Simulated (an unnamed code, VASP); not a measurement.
**One calculation of HfS2, two programs**

```
Hf S
1.0
     3.69100    0.00000    0.00000
    -1.84550    3.19650    0.00000
     0.00000    0.00000   32.00000
Hf S
1 2
Direct
  0.00000 0.00000 0.50000
  0.33333 0.66667 0.54194
  0.66667 0.33333 0.45806
```

Alike in both runs: task single point; functional PBE; dispersion D3(BJ); k mesh 9 × 9 × 1; occupations gaussian, width 0.02 eV; no spin polarisation.

```csv
,VASP,unnamed code
version,VASP 6.6.1,unnamed code
potentials or method,"VASP PAW PBE potentials, release 64 (Hf_pv, S), cutoff 400 eV","scalar-relativistic, plane waves, PAW"
valence electrons in the cell,22,38
```

|  | VASP | unnamed code | unnamed code less VASP |
| --- | --- | --- | --- |
| gap on the k mesh at the Fermi level (eV) | 1.70 | 1.69 | -0.017 |
| least direct gap on the mesh (eV) | 2.11 | 2.09 | -0.023 |
| rms of the force components (eV/Å) | 0.411 | 0.441 | +0.0299 |

Atom by atom the forces differ by 0.030 eV/Å (rms over components). VASP's potentials hold 22 valence electrons a cell and the unnamed code's 38, so a difference there can come from the potentials and not from the codes.

Neither program's run includes spin-orbit coupling.

How long it took:

- unnamed code: 6.7 s of wall time on 1 thread of an Arm Neoverse V2, started by `dft run input.yaml --threads 1 --pin off --max-ram 3072MiB --backend cpu --events-out ev --progress --plain --runs-dir out`.

Each time is that of a single run on a host shared with other jobs, which can slow it. A run may also have computed things that aren't shown. The unnamed code was a development build.
